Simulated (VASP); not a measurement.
# DyGaH4 (F-43m) in VASP: relaxation of cell and atoms with PBE

Aim: the relaxation of cell and atoms of DyGaH4 with PBE.

Everything below comes from runs of VASP 6.6.1. Logs are shortened: lines on timing, memory, paths and dates and some standing lists are left out, and cuts for length are marked.

### 1 The cell of the first run

Symmetry: F-43m, No. 216, cubic system. Conventional cell: a = 6.257 Å, b = 6.257 Å, c = 6.257 Å, α = 90.00°, β = 90.00°, γ = 90.00°. Dy (site symmetry -43m) has 12 H at 2.58 Å and 4 Ga at 2.71 Å within 3.4 Å. Ga (site symmetry -43m) has 12 H at 2.60 Å and 4 Dy at 2.71 Å within 3.4 Å. H (site symmetry 3m) has 6 H at 2.12 to 2.30 Å and 3 Dy at 2.58 Å and 3 Ga at 2.60 Å within 2.8 Å.

The cell was generated, and may not be a known phase.

### 2 Relaxation of cell and atoms, PBE

File INCAR:

```
SYSTEM = DyGaH4
  PREC = Accurate
  ENCUT = 600
  EDIFF = 1E-7
  ISMEAR = 0
  SIGMA = 0.1
  LREAL = .False.
  LASPH = .True.
  NELM = 200
  ALGO = Normal
  ISIF = 3
  LWAVE = .False.
  LCHARG = .False.
  GGA = PE
  IBRION = 2
  NSW = 90
  EDIFFG = -0.04
  GGA_COMPAT = .False.
  NELMIN = 4
  LMAXMIX = 6
```

File KPOINTS:

```
Automatic mesh
0
Gamma
  6 6 6
  0 0 0
```

File POSCAR:

```
DyGaH4
1.0
    0.0000000000      3.1282543846      3.1282543846
    3.1282543846      0.0000000000      3.1282543846
    3.1282543846      3.1282543846      0.0000000000
Dy Ga H
1 1 4
Direct
    0.7500000000      0.7500000000      0.7500000000
    0.5000000000      0.5000000000      0.5000000000
    0.6401121844      0.1199626052      0.1199626052
    0.1199626052      0.6401121844      0.1199626052
    0.1199626052      0.1199626052      0.1199626052
    0.1199626052      0.1199626052      0.6401121844
```

Potentials or basis: VASP PAW PBE potentials, release 64 (Dy, Ga_d, H).

Run with:

```bash
$ cat potpaw_PBE.64/Dy/POTCAR potpaw_PBE.64/Ga_d/POTCAR potpaw_PBE.64/H/POTCAR > POTCAR
$ mpirun -np 1 vasp_std > vasp.out
```

OUTCAR:

```text
SYSTEM = DyGaH4
   PREC = Accurate
   ENCUT = 600
   EDIFF = 1E-7
   ISMEAR = 0
   LREAL = .False.
   LASPH = .True.
   NELM = 200
   ISIF = 3
   GGA = PE
   IBRION = 2
   NSW = 90
   EDIFFG = -0.04
   NELMIN = 4

 ion  position               nearest neighbor table
   1  0.750  0.750  0.750-   2 2.71   2 2.71   2 2.71   2 2.71
   2  0.500  0.500  0.500-   1 2.71   1 2.71   1 2.71   1 2.71
   3  0.640  0.120  0.120-
   4  0.120  0.640  0.120-
   5  0.120  0.120  0.120-
   6  0.120  0.120  0.640-

  LATTYP: Found a face centered cubic cell.
 ALAT       =     6.2565087692

  Lattice vectors:

 A1 = (   0.0000000000,   3.1282543846,   3.1282543846)
 A2 = (   3.1282543846,   0.0000000000,   3.1282543846)
 A3 = (   3.1282543846,   3.1282543846,   0.0000000000)

Analysis of symmetry for initial positions (statically):
=====================================================================
 Subroutine PRICEL returns:
 Original cell was already a primitive cell.

 Routine SETGRP: Setting up the symmetry group for a
 face centered cubic supercell.

 Subroutine GETGRP returns: Found 24 space group operations
 (whereof 24 operations were pure point group operations)
 out of a pool of 48 trial point group operations.

The static configuration has the point symmetry T_d .

Analysis of symmetry for dynamics (positions and initial velocities):
=====================================================================
 Subroutine PRICEL returns:
 Original cell was already a primitive cell.

 Routine SETGRP: Setting up the symmetry group for a
 face centered cubic supercell.

 Subroutine GETGRP returns: Found 24 space group operations
 (whereof 24 operations were pure point group operations)
 out of a pool of 48 trial point group operations.

The dynamic configuration has the point symmetry T_d .

 Subroutine INISYM returns: Found 24 space group operations
 (whereof 24 operations are pure point group operations),
 and found     1 'primitive' translations

----------------------------------------------------------------------------------------

                                     Primitive cell

  volume of cell :      61.2260

  direct lattice vectors                    reciprocal lattice vectors
     0.000000000  3.128254385  3.128254385    -0.159833549  0.159833549  0.159833549
     3.128254385  0.000000000  3.128254385     0.159833549 -0.159833549  0.159833549
     3.128254385  3.128254385  0.000000000     0.159833549  0.159833549 -0.159833549

  length of vectors
     4.424019777  4.424019777  4.424019777     0.276839827  0.276839827  0.276839827

  position of ions in fractional coordinates (direct lattice)
     0.750000000  0.750000000  0.750000000
     0.500000000  0.500000000  0.500000000
     0.640112184  0.119962605  0.119962605
     0.119962605  0.640112184  0.119962605
     0.119962605  0.119962605  0.119962605
     0.119962605  0.119962605  0.640112184

  ion indices of the primitive-cell ions
   primitive index   ion index
                 1           1
                 2           2
                 3           3
                 4           4
                 5           5
                 6           6

----------------------------------------------------------------------------------------

 KPOINTS: Automatic mesh

Automatic generation of k-mesh.
 Grid dimensions read from file:
 generate k-points for:    6    6    6

 Generating k-lattice:

  Cartesian coordinates                     Fractional coordinates (reciprocal lattice)
    -0.026638925  0.026638925  0.026638925     0.166666667  0.000000000  0.000000000
     0.026638925 -0.026638925  0.026638925     0.000000000  0.166666667  0.000000000
     0.026638925  0.026638925 -0.026638925     0.000000000  0.000000000  0.166666667

  Length of vectors
     0.046139971  0.046139971  0.046139971

  Shift w.r.t. Gamma in fractional coordinates (k-lattice)
     0.000000000  0.000000000  0.000000000

 Subroutine IBZKPT returns following result:
 ===========================================

 Found     16 irreducible k-points:

 Following reciprocal coordinates:
            Coordinates               Weight
  0.000000  0.000000  0.000000      1.000000
  0.166667  0.000000  0.000000      8.000000
  0.333333  0.000000  0.000000      8.000000
  0.500000  0.000000  0.000000      4.000000
  0.166667  0.166667  0.000000      6.000000
  0.333333  0.166667  0.000000     24.000000
[... 8 lines left out ...]
 -0.333333  0.333333  0.166667     24.000000
 -0.333333  0.500000  0.166667     12.000000
   k-points           NKPTS =     16   k-points in BZ     NKDIM =     16   number of bands    NBANDS=     22
   number of dos      NEDOS =    301   number of ions     NIONS =      6
   total plane-waves  NPLWV =  46656
   dimension x,y,z NGX =    36 NGY =   36 NGZ =   36
   dimension x,y,z NGXF=    72 NGYF=   72 NGZF=   72
   ions per type =               1   1   4
   NGX,Y,Z   is equivalent  to a cutoff of  13.53, 13.53, 13.53 a.u.
   NGXF,Y,Z  is equivalent  to a cutoff of  27.06, 27.06, 27.06 a.u.
 SYSTEM =  DyGaH4
   PREC   = accura    normal or accurate (medium, high low for compatibility)
   ISTART =      0    job   : 0-new  1-cont  2-samecut
   ICHARG =      2    charge: 1-file 2-atom 10-const
   ISPIN  =      1    spin polarized calculation?
   LNONCOLLINEAR =      F non collinear calculations
   LSORBIT =      F    spin-orbit coupling
   LASPH  =      T    aspherical Exc in radial PAW
   ENCUT  =  600.0 eV  44.10 Ry    6.64 a.u.   8.84  8.84  8.84*2*pi/ulx,y,z
   NELM   =    200;   NELMIN=  4; NELMDL= -5     # of ELM steps
   EDIFF  = 0.1E-06   stopping-criterion for ELM
   LREAL  =      F    real-space projection
   EDIFFG = -.4E-01   stopping-criterion for IOM
   NSW    =     90    number of steps for IOM
   IBRION =      2    ionic relax: 0-MD 1-quasi-New 2-CG
   NFREE  =      1    steps in history (QN), initial steepest desc. (CG)
   ISIF   =      3    stress and relaxation
   ISYM   =      2    0-nonsym 1-usesym 2-fastsym
   POTIM  = 0.5000    time-step for ionic-motion
   TEBEG  =    0.0;   TEEND  =   0.0 temperature during run
   PSTRESS=    0.0 pullay stress
   NELECT =      37.0000    total number of electrons
   NUPDOWN=      -1.0000    fix difference up-down
   EMIN   =  10.00;   EMAX   =-10.00  energy-range for DOS
   EFERMI =   0.00;   METHOD = LEGACY
   ISMEAR =     0;   SIGMA  =   0.10  broadening in eV -4-tet -1-fermi 0-gaus
   EFERMI_NEDOS =   21; number of points for ismear=-14 and -15
   IALGO  =     38    algorithm
   IMIX   =      4    mixing-type and parameters
     AMIX     =   0.40;   BMIX     =  1.00
     AMIX_MAG =   1.60;   BMIX_MAG =  1.00
  volume/ion in A,a.u.               =      10.20        68.86
  Fermi-wavevector in a.u.,A,eV,Ry     =   1.384087  2.615545 26.064632  1.915696
  Thomas-Fermi vector in A             =   2.508624
   LORBIT       =      0    0 simple, 1 ext, 2 COOP (PROOUT), +10 PAW based schemes
   GGA     = PE    functional components
   LHFCALC =     F    Hartree Fock is set to
   AEXX    =    0.0000 exact exchange contribution
   IVDW    =     0    specifies the selected vdW correction
   LEPSILON=     F    determine dielectric tensor
   LRPA    =     F    only Hartree local field effects (RPA)
 conjugate gradient relaxation of ions
 non-spin polarized calculation
 Gauss-broadening in eV      SIGMA  =   0.10
  energy-cutoff  :      600.00
  volume of cell :       61.23
 maximum number of plane-waves:      2085
   NGX = 17   NGY = 17   NGZ = 17

--------------------------------------- Ionic step        1  -------------------------------------------

 number of electron      37.0000002 magnetization

 Free energy of the ion-electron system (eV)
  ---------------------------------------------------
  ext. energy  EPLUGINS =         0.00000000
  ---------------------------------------------------
  free energy    TOTEN  =       -18.44986527 eV

  energy without entropy =      -18.30463323  energy(sigma->0) =      -18.37724925

------------------------ aborting loop because EDIFF is reached ----------------------------------------

  FORCE on cell =-STRESS in cart. coord.  units (eV):
  Direction    XX          YY          ZZ          XY          YZ          ZX
  --------------------------------------------------------------------------------------
  -------------------------------------------------------------------------------------
  Total       -1.6458662     -1.6458662     -1.6458662      0.0000000     -0.0000000      0.0000000
  in kB      -43.0694118    -43.0694118    -43.0694118      0.0000000     -0.0000000      0.0000000
  external PRESSURE =     -43.0694118 kB  Pullay stress =       0.0000000 kB

 VOLUME and BASIS-vectors are now :
 -----------------------------------------------------------------------------
  energy-cutoff  :      600.00
  volume of cell :       61.23
      direct lattice vectors                 reciprocal lattice vectors
     0.000000000  3.128254385  3.128254385    -0.159833549  0.159833549  0.159833549
     3.128254385  0.000000000  3.128254385     0.159833549 -0.159833549  0.159833549
     3.128254385  3.128254385  0.000000000     0.159833549  0.159833549 -0.159833549

 POSITION                                       TOTAL-FORCE (eV/Angst)
 -----------------------------------------------------------------------------------
      4.69238      4.69238      4.69238         0.000000      0.000000      0.000000
      3.12825      3.12825      3.12825         0.000000      0.000000      0.000000
      0.75055      2.37771      2.37771        -0.028492      0.028492      0.028492
      2.37771      0.75055      2.37771         0.028492     -0.028492      0.028492
      0.75055      0.75055      0.75055        -0.028492     -0.028492     -0.028492
      2.37771      2.37771      0.75055         0.028492      0.028492     -0.028492
 -----------------------------------------------------------------------------------
    total drift:                                0.000000      0.000000      0.000000
[... 110 lines left out ...]
 POSITION                                       TOTAL-FORCE (eV/Angst)
 -----------------------------------------------------------------------------------
      4.54113      4.54113      4.54113        -0.000000     -0.000000     -0.000000
      3.02742      3.02742      3.02742        -0.000000     -0.000000     -0.000000
      0.72308      2.30434      2.30434        -0.014704      0.014704      0.014704
      2.30434      0.72308      2.30434         0.014704     -0.014704      0.014704
      0.72308      0.72308      0.72308        -0.014704     -0.014704     -0.014704
      2.30434      2.30434      0.72308         0.014704      0.014704     -0.014704
 -----------------------------------------------------------------------------------
    total drift:                               -0.000000     -0.000000     -0.000000

  FREE ENERGIE OF THE ION-ELECTRON SYSTEM (eV)
  ---------------------------------------------------
  free  energy   TOTEN  =       -18.5062946594 eV

  energy  without entropy=      -18.3737000040  energy(sigma->0) =      -18.43999733

--------------------------------------- Ionic step        5  -------------------------------------------

 number of electron      37.0000002 magnetization

 Free energy of the ion-electron system (eV)
  ---------------------------------------------------
  ext. energy  EPLUGINS =         0.00000000
  ---------------------------------------------------
  free energy    TOTEN  =       -18.51340461 eV

  energy without entropy =      -18.37773964  energy(sigma->0) =      -18.44557213

 E-fermi :   2.9685     XC(G=0): -11.0027

 val. band max:        2.9574937217   @ k =   0.3333   0.0000   0.0000
 cond. band min:       2.9725654617   @ k =   0.0000   0.0000   0.0000
 fundamental gap:      0.0150717400
 Fermi energy:         2.9685095085

 k-point     1 :       0.0000    0.0000    0.0000
  band No.  band energies     occupation
      1     -41.6664      2.00000
      2     -17.9573      2.00000
      3     -17.9573      2.00000
      4     -17.9573      2.00000
      5     -11.8973      2.00000
      6     -11.8973      2.00000
[... 14 lines left out ...]
     21       3.8380      0.00000
     22       5.1965      0.00000

 k-point     2 :       0.1667    0.0000    0.0000
  band No.  band energies     occupation
      1     -41.6648      2.00000
      2     -18.0051      2.00000
      3     -17.9615      2.00000
      4     -17.9615      2.00000
      5     -11.9002      2.00000
      6     -11.9002      2.00000
[... 377 lines left out ...]
 VOLUME and BASIS-vectors are now :
 -----------------------------------------------------------------------------
  energy-cutoff  :      600.00
  volume of cell :       56.89
      direct lattice vectors                 reciprocal lattice vectors
     0.000000000  3.052633671  3.052633671    -0.163792991  0.163792991  0.163792991
     3.052633671 -0.000000000  3.052633671     0.163792991 -0.163792991  0.163792991
     3.052633671  3.052633671 -0.000000000     0.163792991  0.163792991 -0.163792991

 POSITION                                       TOTAL-FORCE (eV/Angst)
 -----------------------------------------------------------------------------------
      4.57895      4.57895      4.57895         0.000000      0.000000      0.000000
      3.05263      3.05263      3.05263         0.000000      0.000000      0.000000
      0.72995      2.32269      2.32269        -0.018667      0.018667      0.018667
      2.32269      0.72995      2.32269         0.018667     -0.018667      0.018667
      0.72995      0.72995      0.72995        -0.018667     -0.018667     -0.018667
      2.32269      2.32269      0.72995         0.018667      0.018667     -0.018667
 -----------------------------------------------------------------------------------
    total drift:                               -0.000000     -0.000000      0.000000

  FREE ENERGIE OF THE ION-ELECTRON SYSTEM (eV)
  ---------------------------------------------------
  free  energy   TOTEN  =       -18.5134046141 eV

  energy  without entropy=      -18.3777396417  energy(sigma->0) =      -18.44557213

 reached required accuracy - stopping structural energy minimisation
```

Wall time 12 min (1 thread of Intel Xeon 8481C, shared host); peak memory 0.24 GiB.

What came out:

```yaml
Free_energy: -18.5134 eV
Relaxed_volume: 9.48 Å³/atom
Relaxed_cell: a = 4.317 Å, b = 4.317 Å, c = 4.317 Å, α = 60.00°, β = 60.00°, γ = 60.00°
Space_group_after_relaxing_to_0.1_Å: F-43m (No. 216)
Energy_gained_by_relaxing: 10.6 meV/atom
Ionic_steps: 5
Pressure_after_relaxing: 0.0 GPa
Largest_force_after_relaxing: 0.032 eV/Å
Band_gap_on_the_k_mesh: zero (an odd number of electrons rules out a gap without spin polarisation)
```

Forces in eV/Å, atoms in the order of the input:
```
Dy   0.000  0.000  0.000
Ga   0.000  0.000  0.000
H   -0.019  0.019  0.019
H    0.019 -0.019  0.019
H   -0.019 -0.019 -0.019
H    0.019  0.019 -0.019
```

The path:
```tsv
step	energy change (eV)	largest force (eV/Å)	pressure (GPa)	volume (Å³)
1	0.0000	0.0493	-4.31	61.23
2	-0.0496	0.0406	-1.92	58.83
3	-0.0608	0.0360	-0.95	57.70
4	-0.0564	0.0255	1.78	55.49
5	-0.0635	0.0323	0.05	56.89
```

Final structure:
```
Dy Ga H
1.0
     0.00000    3.05263    3.05263
     3.05263    0.00000    3.05263
     3.05263    3.05263    0.00000
Dy Ga H
1 1 4
Direct
  0.75000 0.75000 0.75000
  0.50000 0.50000 0.50000
  0.64132 0.11956 0.11956
  0.11956 0.64132 0.11956
  0.11956 0.11956 0.11956
  0.11956 0.11956 0.64132
```

Levels at points of the mesh, in eV from the Fermi level:
| k point | band 15 | band 16 | band 17 | band 18 | band 19 | band 20 | band 21 | band 22 |
| --- | --- | --- | --- | --- | --- | --- | --- | --- |
| (0.00, 0.00, 0.00) | -0.36 | -0.36 | -0.36 | 0.00 | 0.00 | 0.00 | 0.87 | 2.23 |
| (0.50, 0.00, 0.00) | -0.23 | -0.23 | -0.16 | -0.06 | -0.06 | 0.01 | 0.80 | 2.40 |
| (0.50, 0.50, 0.00) | -0.20 | -0.10 | -0.10 | -0.07 | -0.05 | 0.24 | 0.24 | 2.84 |

Caveat: spin-orbit coupling is left out, which moves the levels of the heavy elements; an odd number of electrons without spin polarisation forces a metal; a magnetic or distorted state may lie lower; semilocal functionals describe open f shells poorly, which spoils levels, moments and volumes. Spin polarisation is off, so any magnetic state and its effect on volume and gap are missing.
